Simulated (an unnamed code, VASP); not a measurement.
Nb5O in VASP and in the unnamed code

```xyz
6
Lattice="0.0000 3.4826 3.4826 3.4826 0.0000 3.4826 3.4826 3.4826 0.0000" Properties=species:S:1:pos:R:3 pbc="T T T"
Nb    1.7413    1.7413    1.7413
Nb    2.6205    4.3446    2.6205
Nb    2.6205    2.6205    4.3446
Nb    4.3446    4.3446    4.3446
Nb    4.3446    2.6205    2.6205
O     0.0000    0.0000    0.0000
```

Change from the starting cell: species swapped into the TbCu5 type (F-43m, No. 216).

Alike in both runs: task relaxation of cell and atoms; functional PBE; k mesh 4 × 4 × 4; occupations gaussian, width 0.1 eV; no spin polarisation.

|  | VASP | unnamed code |
| --- | --- | --- |
| version | VASP 6.6.1 | unnamed code |
| potentials or method | VASP PAW PBE potentials, release 64 (Nb_sv, O), cutoff 600 eV | scalar-relativistic, plane waves, PAW |
| valence electrons in the cell | 71 | 71 |

```tsv
	VASP	unnamed code	unnamed code less VASP
gap on the k mesh at the Fermi level, each at its own relaxed structure (eV)	none	none	-
relaxed volume (Å³/atom)	18.35	18.38	+0.021
relaxed length of the cell vector where the two differ most in proportion (Å)	5.380	5.382	+0.0021
```

A gap of «none» marks a metal or a gap that the smearing closes.

The k mesh is coarse, so the values compare programs but aren't converged. Noted on VASP's run: the volume moved by over 15 %.

Run times:

|  | VASP | unnamed code |
| --- | --- | --- |
| wall time | not given | 32 s |
| run on | 1 core | 1 thread |
| processor | AMD EPYC 7R13 | Arm Neoverse V1 |
| launch command | `mpirun -np 1 vasp_std > vasp.out` | `dft run input.yaml --threads 1 --pin off --max-ram 2560MiB --backend cpu --events-out ev --progress --plain --runs-dir out` |

Each time is that of a single run on a shared host, so it is rough. The unnamed code's time covers its whole relaxation, of 9 steps. The unnamed code was a development build.
